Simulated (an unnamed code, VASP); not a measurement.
## Ge in VASP and in the unnamed code

```
CELL_PARAMETERS angstrom
0.00000 2.78275 2.78275
2.78275 0.00000 2.78275
2.78275 2.78275 0.00000
ATOMIC_POSITIONS crystal
Ge 0.00000 0.00000 0.00000
Ge 0.25000 0.25000 0.25000
```

Alike in both runs: task single point; functional LDA; k mesh 12 × 12 × 12; occupations gaussian, width 0.01 eV; no spin polarisation.

|  | VASP | unnamed code |
| --- | --- | --- |
| version | VASP 6.6.1 | unnamed code |
| potentials or method | VASP PAW LDA potentials, release 64 (Ge_d) | scalar-relativistic, plane waves, PAW |
| plane-wave cutoff (eV) | 520 | 420 |
| valence electrons in the cell | 28 | 28 |

```csv
,VASP,unnamed code,unnamed code less VASP
gap on the k mesh at the Fermi level (eV),0.22,0.20,-0.022
least direct gap on the mesh (eV),0.31,0.26,-0.048
```

LDA's correlation is that of Perdew and Zunger in VASP and of Perdew and Wang (1992) in the unnamed code.

Run times:

|  | VASP | unnamed code |
| --- | --- | --- |
| wall time | not given | 0.75 s |
| run on | 1 core | 4 threads |
| processor | Intel Xeon Platinum 8375C (Ice Lake) | Intel Xeon 6975P-C (Granite Rapids) |
| launch command | `mpirun -np 1 vasp_std > vasp.out` | `dft run input.yaml --threads 4 --pin off --max-ram 8192MiB --backend cpu --events-out ev --progress --plain --runs-dir out` |

Each run was timed once on a host shared with other jobs, which can slow it. A run may also have computed things that aren't shown. The unnamed code was a development build. These times show the scale of the cost.
